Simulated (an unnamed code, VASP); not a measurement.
# Two plane-wave programs on CoSi2

File INCAR:

```
SYSTEM = CoSi2
ALGO = Normal
EDIFF = 1E-7
EDIFFG = -0.005
ENCUT = 600
GGA = PS
GGA_COMPAT = .False.
IBRION = 2
ISIF = 3
ISMEAR = 0
LASPH = .True.
LCHARG = .False.
LREAL = .False.
LWAVE = .False.
NELM = 120
NELMIN = 4
NSW = 100
PREC = Accurate
SIGMA = 0.1
```

KPOINTS

```
k-points
0
Gamma
  14 14 14
  0 0 0
```

POSCAR

```
CoSi2
1.0
    0.0000000000      2.6780000000      2.6780000000
    2.6780000000      0.0000000000      2.6780000000
    2.6780000000      2.6780000000      0.0000000000
Co Si
1 2
Direct
    0.0000000000      0.0000000000      0.0000000000
    0.2500000000      0.2500000000      0.2500000000
    0.7500000000      0.7500000000      0.7500000000
```

Input for the unnamed code:

```yaml
crystal:
  lattice:
    - [0.0, 2.678, 2.678]
    - [2.678, 0.0, 2.678]
    - [2.678, 2.678, 0.0]
  atoms:
    - { symbol: Co, position: [0.0, 0.0, 0.0] }
    - { symbol: Si, position: [0.25, 0.25, 0.25] }
    - { symbol: Si, position: [0.75, 0.75, 0.75] }
basis:
  ecutwfc: 420
kpoints:
  mp_grid: { grid: [14, 14, 14] }
hamiltonian:
  xc: pbesol
scf:
  occupations: { method: gaussian, width: 0.1 }
output:
  forces: true
  stress: true
  eigenvalues: true
  write_density: true
  write_potential: true
  elf: true
  volumetric_format: npy
relax:
  adjacent_minimum: "off"
  f_tol: 0.005
  max_steps: 80
  cell: { stress_tol: 0.05 }
```

Alike in both runs: task relaxation of cell and atoms; functional PBEsol; k mesh 14 × 14 × 14; occupations gaussian, width 0.1 eV; no spin polarisation.

|  | VASP | unnamed code |
| --- | --- | --- |
| version | VASP 6.6.1 | unnamed code |
| potentials or method | VASP PAW PBE potentials, release 64 (Co, Si) | scalar-relativistic, plane waves, PAW |
| plane-wave cutoff (eV) | 600 | 420 |
| valence electrons in the cell | 17 | 25 |

```tsv
	VASP	unnamed code	unnamed code less VASP
gap on the k mesh at the Fermi level, each at its own relaxed structure (eV)	none	none	-
relaxed volume (Å³/atom)	12.50	12.49	-0.007
relaxed length of the cell vector where the two differ most in proportion (Å)	3.757	3.756	-0.0007
```

VASP's potentials were made for PBE, not for PBEsol. A gap of «none» marks a metal or a gap that the smearing closes. VASP's potentials hold 17 valence electrons a cell and the unnamed code's 25, so a difference there can come from the potentials and not from the codes.

Cost of the runs:

|  | unnamed code | VASP |
| --- | --- | --- |
| wall time | 5.5 s | not given |
| run on | 2 threads | 1 core |
| processor | AMD EPYC 9R45 (Zen 5) | Intel Xeon 8259CL |
| launch command | `dft run input.yaml --threads 2 --pin off --max-ram 5120MiB --backend cpu --events-out ev --progress --plain --runs-dir out` | `mpirun -np 1 vasp_std > vasp.out` |

Each time is that of a single run on a host shared with other jobs, which can slow it. The unnamed code's time covers its whole relaxation, of 5 steps. The unnamed code was a development build. These times show the scale of the cost.
